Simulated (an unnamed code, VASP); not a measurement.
## Two plane-wave programs on HfCd2

```
CELL_PARAMETERS angstrom
4.03690 0.00000 0.00000
0.00000 4.03690 0.00000
0.00000 0.00000 8.17518
ATOMIC_POSITIONS crystal
Hf 0.00000 0.50000 0.60798
Hf 0.50000 0.00000 0.39202
Cd 0.00000 0.00000 0.00000
Cd 0.50000 0.50000 0.00000
Cd 0.00000 0.50000 0.26085
Cd 0.50000 0.00000 0.73915
```

Alike in both runs: functional PBE; k mesh 4 × 4 × 4; occupations gaussian, width 0.1 eV; no spin polarisation.

The unnamed code relaxed the structure, and its values are those at the end. VASP's run is a single point on that final structure, the one shown.

|  | VASP | unnamed code |
| --- | --- | --- |
| version | VASP 6.6.1 | unnamed code |
| potentials or method | VASP PAW PBE potentials, release 64 (Hf_pv, Cd) | scalar-relativistic, plane waves, PAW |
| plane-wave cutoff (eV) | 500 | 420 |
| valence electrons in the cell | 68 | 132 |

VASP gave:

| Property | Result |
| --- | --- |
| gap on the k mesh at the Fermi level (eV) | none |
| pressure (GPa) | 0.3 |
| rms of the force components (eV/Å) | 0.026 |

Q: Which values does the unnamed code return?

A: gap on the k mesh at the Fermi level (eV): none; pressure (GPa): 0.2; rms of the force components (eV/Å): 0.010.

A gap of «none» marks a metal or a gap that the smearing closes. VASP's potentials hold 68 valence electrons a cell and the unnamed code's 132, so a difference there can come from the potentials and not from the codes.

The k mesh is coarse, so the values compare programs but aren't converged. Neither program's run includes spin-orbit coupling.

Time and hardware:

|  | unnamed code | VASP |
| --- | --- | --- |
| wall time | 178 s | not given |
| run on | 1 thread | 1 core |
| processor | Arm Neoverse V1 | AMD EPYC 9R45 (Zen 5) |
| launch command | `dft run input.yaml --threads 1 --pin off --max-ram 2560MiB --backend cpu --events-out ev --progress --plain --runs-dir out` | `mpirun -np 1 vasp_std > vasp.out` |

Each run was timed once on a shared host, so it is rough. The unnamed code's time covers its whole relaxation, of 11 steps. The unnamed code was a development build.
